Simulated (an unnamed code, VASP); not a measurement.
InSb: VASP beside the unnamed code

```
CELL_PARAMETERS angstrom
4.64532 0.00000 0.00000
-2.32266 4.02297 0.00000
0.00000 0.00000 19.04912
ATOMIC_POSITIONS crystal
In 0.33333 0.66667 0.27689
In 0.00000 0.66667 0.51704
Sb 0.66667 0.33333 0.23623
Sb 0.33333 0.33333 0.47638
```

Alike in both runs: task single point; functional PBE; dispersion D3(BJ); k mesh 6 × 6 × 1; occupations gaussian, width 0.05 eV; no spin polarisation.

|  | VASP | unnamed code |
| --- | --- | --- |
| version | VASP 6.6.1 | unnamed code |
| potentials or method | VASP PAW PBE potentials, release 64 (In_d, Sb), cutoff 400 eV | scalar-relativistic, plane waves, PAW |
| valence electrons in the cell | 36 | 56 |

```csv
,VASP,unnamed code,unnamed code less VASP
gap on the k mesh at the Fermi level (eV),0.16,0.17,+0.010
least direct gap on the mesh (eV),0.16,0.17,+0.010
rms of the force components (eV/Å),0.096,0.094,-0.0017
```

VASP's potentials hold 36 valence electrons a cell and the unnamed code's 56, so a difference there can come from the potentials and not from the codes.

Spin-orbit coupling is off throughout.

Cost of the runs:

- unnamed code: 18 s of wall time on 1 thread of an Arm Neoverse V2, started by `dft run input.yaml --threads 1 --pin off --max-ram 3072MiB --backend cpu --events-out ev --progress --plain --runs-dir out`.

Each run was timed once on a host shared with other jobs, which can slow it. A run may also have computed things that aren't shown. The unnamed code was a development build. These times show the scale of the cost.
